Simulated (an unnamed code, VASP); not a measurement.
**Cu6Cl: VASP beside the unnamed code**

```
Cu Cl
1.0
     5.03937    0.00000    0.00000
    -2.51968    4.36422    0.00000
     0.00000    0.00000   22.11463
Cu Cl
12 2
Direct
  0.33333 0.16667 0.36175
  0.33333 0.66667 0.36175
  0.83333 0.16667 0.36175
  0.83333 0.66667 0.36175
  0.66679 0.33360 0.45497
  0.66832 0.83434 0.45799
  0.16601 0.33204 0.45800
  0.16601 0.83434 0.45798
  0.00677 0.50369 0.54963
  0.00016 0.00038 0.55371
  0.49690 0.50365 0.54964
  0.49685 0.99377 0.54959
  0.66678 0.33344 0.62713
  0.00009 0.00006 0.65274
```

Alike in both runs: task single point; functional PBE; dispersion D3(BJ); k mesh 4 × 4 × 1; occupations gaussian, width 0.1 eV; no spin polarisation.

|  | VASP | unnamed code |
| --- | --- | --- |
| version | VASP 6.6.1 | unnamed code |
| potentials or method | VASP PAW PBE potentials, release 64 (Cu, Cl) | scalar-relativistic, plane waves, PAW |
| plane-wave cutoff (eV) | 520 | 420 |
| valence electrons in the cell | 146 | 242 |

```tsv
	VASP	unnamed code	unnamed code less VASP
gap on the k mesh at the Fermi level (eV)	none	none	-
rms of the force components (eV/Å)	0.013	0.011	-0.0025
```

Atom by atom the forces differ by 0.008 eV/Å (rms over components). A gap of «none» marks a metal or a gap that the smearing closes. VASP's potentials hold 146 valence electrons a cell and the unnamed code's 242, so a difference there can come from the potentials and not from the codes.

Time and hardware:

- unnamed code: 45 s of wall time on 4 threads of an Arm Neoverse N1, started by `dft run input.yaml --threads 4 --pin off --max-ram 10240MiB --backend cpu --events-out ev --progress --plain --runs-dir out`.

Each time is that of a single run on a host shared with other jobs, which can slow it. A run may also have computed things that aren't shown. The unnamed code was a development build.
